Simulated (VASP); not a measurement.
# LiH3O2 (C2/m) in VASP: single point with r2SCAN

Aim: the single point of LiH3O2 with r2SCAN.

Everything below comes from runs of VASP 6.6.1. Logs are shortened: lines on timing, memory, paths and dates and some standing lists are left out, and cuts for length are marked.

## 1. The cell of the first run

It takes space group C2/m (No. 12, monoclinic). Conventional cell: a = 7.370 Å, b = 8.260 Å, c = 3.190 Å, α = 90.00°, β = 110.30°, γ = 90.00°. Within 2.6 Å of Li (site symmetry 2) lie 4 O at 1.96 to 1.97 Å and 4 H at 2.43 to 2.47 Å and 1 Li at 2.52 Å. H (site symmetry 1) has 1 O at 1.07 Å within 1.4 Å. Within 1.3 Å of H (site symmetry m) lie 1 O at 0.94 Å. O (site symmetry 2) has 2 H at 1.07 Å within 1.4 Å. Within 1.3 Å of O (site symmetry m) lie 1 H at 0.94 Å.

## 2. Single point, r2SCAN

Contents of POSCAR:

```
LiH3O2
1.0
    3.6850000000     -4.1300000000      0.0000000000
    3.6850000000      4.1300000000      0.0000000000
   -1.1067247300      0.0000000000      2.9918657000
Li H O
2 6 4
Direct
    0.6526000000      0.3474000000      0.5000000000
    0.3474000000      0.6526000000      0.5000000000
    0.9890000000      0.2250000000      0.0040000000
    0.7750000000      0.0110000000      0.9960000000
    0.0110000000      0.7750000000      0.9960000000
    0.2250000000      0.9890000000      0.0040000000
    0.2370000000      0.2370000000      0.6310000000
    0.7630000000      0.7630000000      0.3690000000
    0.7934000000      0.2066000000      0.0000000000
    0.2066000000      0.7934000000      0.0000000000
    0.2857000000      0.2857000000      0.3952000000
    0.7143000000      0.7143000000      0.6048000000
```

Contents of INCAR.step1:

```
SYSTEM = LiH3O2
ALGO = Normal
EDIFF = 1E-4
ENCUT = 520
GGA = PE
ISMEAR = 0
LASPH = .TRUE.
LCHARG = .FALSE.
LREAL = .FALSE.
LWAVE = .TRUE.
NBANDS = 30
NELM = 60
PREC = Accurate
SIGMA = 0.01
```

Contents of INCAR.step2:

```
SYSTEM = LiH3O2
ALGO = Normal
EDIFF = 1E-6
ENCUT = 520
ISIF = 2
ISMEAR = 0
ISTART = 1
LASPH = .TRUE.
LCHARG = .FALSE.
LMIXTAU = .TRUE.
LREAL = .FALSE.
LWAVE = .FALSE.
METAGGA = R2SCAN
NBANDS = 30
NELM = 60
PREC = Accurate
SIGMA = 0.01
```

Contents of KPOINTS:

```
Automatic mesh
0
Gamma
  2 2 3
  0.5 0.5 0
```

Potentials or basis: VASP PAW PBE potentials, release 64 (Li_sv, H, O).

On the command line:

```console
cat potpaw_PBE.64/Li_sv/POTCAR potpaw_PBE.64/H/POTCAR potpaw_PBE.64/O/POTCAR > POTCAR
cp INCAR.step1 INCAR
mpirun -np 1 vasp_std > vasp.out
cp INCAR.step2 INCAR
mpirun -np 1 vasp_std > vasp.out
```

OUTCAR:

```text
SYSTEM = LiH3O2
   EDIFF = 1E-6
   ENCUT = 520
   ISIF = 2
   ISMEAR = 0
   ISTART = 1
   LASPH = .TRUE.
   LREAL = .FALSE.
   METAGGA = R2SCAN
   NELM = 60
   PREC = Accurate

 ion  position               nearest neighbor table
   1  0.653  0.347  0.500-  11 1.96  12 1.96   9 1.97   9 1.97   2 2.52
   2  0.347  0.653  0.500-  11 1.96  12 1.96  10 1.97  10 1.97   1 2.52
   3  0.989  0.225  0.004-   9 1.07
   4  0.775  0.011  0.996-   9 1.07
   5  0.011  0.775  0.996-  10 1.07
   6  0.225  0.989  0.004-  10 1.07
   7  0.237  0.237  0.631-  11 0.94
   8  0.763  0.763  0.369-  12 0.94
   9  0.793  0.207  0.000-   3 1.07   4 1.07   1 1.97   1 1.97
  10  0.207  0.793  0.000-   5 1.07   6 1.07   2 1.97   2 1.97
  11  0.286  0.286  0.395-   7 0.94   2 1.96   1 1.96
  12  0.714  0.714  0.605-   8 0.94   2 1.96   1 1.96

  LATTYP: Found a base centered monoclinic cell.
 ALAT       =     7.3700000000
 B/A-ratio  =     1.1207598372
 C/A-ratio  =     0.4328358208
 COS(beta)  =    -0.3469356521

  Lattice vectors:

 A1 = (   3.6850000000,  -4.1300000000,   0.0000000000)
 A2 = (   3.6850000000,   4.1300000000,   0.0000000000)
 A3 = (  -1.1067247300,   0.0000000000,   2.9918657000)

Analysis of symmetry for initial positions (statically):
=====================================================================
 Subroutine PRICEL returns:
 Original cell was already a primitive cell.

 Routine SETGRP: Setting up the symmetry group for a
 base centered monoclinic supercell.

 Subroutine GETGRP returns: Found  4 space group operations
 (whereof  4 operations were pure point group operations)
 out of a pool of  4 trial point group operations.

The static configuration has the point symmetry C_2h.

Analysis of symmetry for dynamics (positions and initial velocities):
=====================================================================
 Subroutine PRICEL returns:
 Original cell was already a primitive cell.

 Routine SETGRP: Setting up the symmetry group for a
 base centered monoclinic supercell.

 Subroutine GETGRP returns: Found  4 space group operations
 (whereof  4 operations were pure point group operations)
 out of a pool of  4 trial point group operations.

[... 106 lines left out ...]
   ISIF   =      2    stress and relaxation
   ISYM   =      2    0-nonsym 1-usesym 2-fastsym
   POTIM  = 0.5000    time-step for ionic-motion
   TEBEG  =    0.0;   TEEND  =   0.0 temperature during run
   PSTRESS=    0.0 pullay stress
   NELECT =      36.0000    total number of electrons
   NUPDOWN=      -1.0000    fix difference up-down
   EMIN   =  10.00;   EMAX   =-10.00  energy-range for DOS
   EFERMI =   0.00;   METHOD = LEGACY
   ISMEAR =     0;   SIGMA  =   0.01  broadening in eV -4-tet -1-fermi 0-gaus
   EFERMI_NEDOS =   21; number of points for ismear=-14 and -15
   IALGO  =     38    algorithm
   IMIX   =      4    mixing-type and parameters
     AMIX     =   0.40;   BMIX     =  1.00
     AMIX_MAG =   1.60;   BMIX_MAG =  1.00
  volume/ion in A,a.u.               =       7.59        51.21
  Fermi-wavevector in a.u.,A,eV,Ry     =   1.201496  2.270499 19.641281  1.443593
  Thomas-Fermi vector in A             =   2.337304
   LORBIT       =      0    0 simple, 1 ext, 2 COOP (PROOUT), +10 PAW based schemes
   METAGGA = R2SCAN    functional components
   LHFCALC =     F    Hartree Fock is set to
   AEXX    =    0.0000 exact exchange contribution
   IVDW    =     0    specifies the selected vdW correction
   LEPSILON=     F    determine dielectric tensor
   LRPA    =     F    only Hartree local field effects (RPA)
 non-spin polarized calculation
 Gauss-broadening in eV      SIGMA  =   0.01
  energy-cutoff  :      520.00
  volume of cell :       91.07
 maximum number of plane-waves:      2476
 NGX is ok and might be reduce to    42
   NGX = 21   NGY = 21   NGZ = 11

 number of electron      36.0000008 magnetization

 Free energy of the ion-electron system (eV)
  ---------------------------------------------------
  ext. energy  EPLUGINS =         0.00000000
  ---------------------------------------------------
  free energy    TOTEN  =       -64.19079215 eV

  energy without entropy =      -64.19079215  energy(sigma->0) =      -64.19079215

 E-fermi :  -1.1800     XC(G=0):  -9.1852

 val. band max:       -1.3734396259   @ k =  -0.2500  -0.2500   0.3333
 cond. band min:       3.7339504099   @ k =  -0.2500   0.2500   0.0000
 fundamental gap:      5.1073900358
 Fermi energy:        -1.1799777823

 k-point     1 :       0.2500    0.2500    0.0000
  band No.  band energies     occupation
      1     -44.7892      2.00000
      2     -44.7630      2.00000
      3     -21.2875      2.00000
      4     -20.9297      2.00000
      5     -19.7210      2.00000
      6     -19.4212      2.00000
[... 154 lines left out ...]
     29      13.0233      0.00000
     30      13.8796      0.00000

------------------------ aborting loop because EDIFF is reached ----------------------------------------

  FORCE on cell =-STRESS in cart. coord.  units (eV):
  Direction    XX          YY          ZZ          XY          YZ          ZX
  --------------------------------------------------------------------------------------
  -------------------------------------------------------------------------------------
  Total       -2.6663010     -3.5712903     -0.2686135      0.0000000      0.0000000     -0.2119819
  in kB      -46.9094258    -62.8313078     -4.7258368      0.0000000      0.0000000     -3.7294932
  external PRESSURE =     -38.1555235 kB  Pullay stress =       0.0000000 kB

 VOLUME and BASIS-vectors are now :
 -----------------------------------------------------------------------------
  energy-cutoff  :      520.00
  volume of cell :       91.07
      direct lattice vectors                 reciprocal lattice vectors
     3.685000000 -4.130000000  0.000000000     0.135685210 -0.121065375  0.050191483
     3.685000000  4.130000000  0.000000000     0.135685210  0.121065375  0.050191483
    -1.106724730  0.000000000  2.991865700     0.000000000  0.000000000  0.334239602

 POSITION                                       TOTAL-FORCE (eV/Angst)
 -----------------------------------------------------------------------------------
      3.13164     -1.26048      1.49593        -0.000000      0.085713      0.000000
      3.13164      1.26048      1.49593        -0.000000     -0.085713      0.000000
      4.46916     -3.15532      0.01197        -1.371870      2.073290      1.173484
      1.79411     -3.15532      2.97990         1.371870      2.073290     -1.173484
      1.79411      3.15532      2.97990         1.371870     -2.073290     -1.173484
      4.46916      3.15532      0.01197        -1.371870     -2.073290      1.173484
      1.04835      0.00000      1.88787        -0.831306      0.000000      0.951626
      5.21493      0.00000      1.10400         0.831306      0.000000     -0.951626
      3.68500     -2.42348      0.00000         0.000000     -3.391297     -0.000000
      3.68500      2.42348      0.00000        -0.000000      3.391297      0.000000
      1.66823      0.00000      1.18239         1.503608      0.000000     -1.864231
      4.59504      0.00000      1.80948        -1.503608      0.000000      1.864231
 -----------------------------------------------------------------------------------
    total drift:                               -0.000000     -0.000000      0.000000

  FREE ENERGIE OF THE ION-ELECTRON SYSTEM (eV)
  ---------------------------------------------------
  free  energy   TOTEN  =       -64.1907921495 eV

  energy  without entropy=      -64.1907921495  energy(sigma->0) =      -64.19079215
```

OUTCAR.step1:

```text
SYSTEM = LiH3O2
   EDIFF = 1E-4
   ENCUT = 520
   GGA = PE
   ISMEAR = 0
[... 407 lines left out ...]
      3.68500     -2.42348      0.00000         0.000000     -2.908441     -0.000000
      3.68500      2.42348      0.00000        -0.000000      2.908441      0.000000
      1.66823      0.00000      1.18239         1.720229      0.000000     -2.118162
      4.59504      0.00000      1.80948        -1.720229      0.000000      2.118162
 -----------------------------------------------------------------------------------
    total drift:                               -0.000000     -0.000000      0.000000

  FREE ENERGIE OF THE ION-ELECTRON SYSTEM (eV)
  ---------------------------------------------------
  free  energy   TOTEN  =       -58.1340913196 eV

  energy  without entropy=      -58.1340913196  energy(sigma->0) =      -58.13409132
```

OSZICAR.step1:

```text
N       E                     dE             d eps       ncg     rms          rms(c)
DAV:   1     0.208058643439E+03    0.20806E+03   -0.17864E+04   300   0.119E+03
DAV:   2    -0.433063397204E+02   -0.25136E+03   -0.24215E+03   338   0.293E+02
DAV:   3    -0.637683096869E+02   -0.20462E+02   -0.20345E+02   450   0.761E+01
DAV:   4    -0.649881475998E+02   -0.12198E+01   -0.12116E+01   456   0.148E+01
DAV:   5    -0.650513717507E+02   -0.63224E-01   -0.63222E-01   370   0.256E+00    0.150E+01
DAV:   6    -0.582747659011E+02    0.67766E+01   -0.18136E+01   348   0.243E+01    0.528E+00
DAV:   7    -0.581955095097E+02    0.79256E-01   -0.10461E+00   354   0.554E+00    0.348E+00
DAV:   8    -0.581427007531E+02    0.52809E-01   -0.34029E-01   356   0.391E+00    0.898E-01
DAV:   9    -0.581305946889E+02    0.12106E-01   -0.54173E-02   384   0.135E+00    0.211E-01
DAV:  10    -0.581326646666E+02   -0.20700E-02   -0.51858E-03   336   0.384E-01    0.129E-01
DAV:  11    -0.581340435863E+02   -0.13789E-02   -0.16907E-03   324   0.267E-01    0.380E-02
DAV:  12    -0.581340913196E+02   -0.47733E-04   -0.15496E-04   320   0.884E-02
   1 F= -.58134091E+02 E0= -.58134091E+02  d E =-.307490E-91
```

Run time: 60 s. Hardware: 1 thread of Intel Xeon 6975P-C (Granite Rapids), shared host; peak memory 0.2 GiB.

Results:

| Property | Result |
| --- | --- |
| Free energy | -64.1908 eV |
| Largest force | 3.391 eV/Å |
| Band gap on the k mesh | 5.11 eV, indirect (least direct gap 5.26 eV) |

Forces on the atoms (eV/Å):
```
Li   0.000  0.086  0.000
Li   0.000 -0.086  0.000
H   -1.372  2.073  1.173
H    1.372  2.073 -1.173
H    1.372 -2.073 -1.173
H   -1.372 -2.073  1.173
H   -0.831  0.000  0.952
H    0.831  0.000 -0.952
O    0.000 -3.391  0.000
O    0.000  3.391  0.000
O    1.504  0.000 -1.864
O   -1.504  0.000  1.864
```

Caveat: the k points lie up to 0.70 Å⁻¹ apart; the cutoff is under 1.25 times the usual one of these potentials, so pressure, stress and relaxed cells hold a basis-set (Pulay) error; the PAW data sets were made with another functional, which shifts forces and pressure a little. r2SCAN opens gaps a little over a GGA but as a rule still falls short of measured ones.
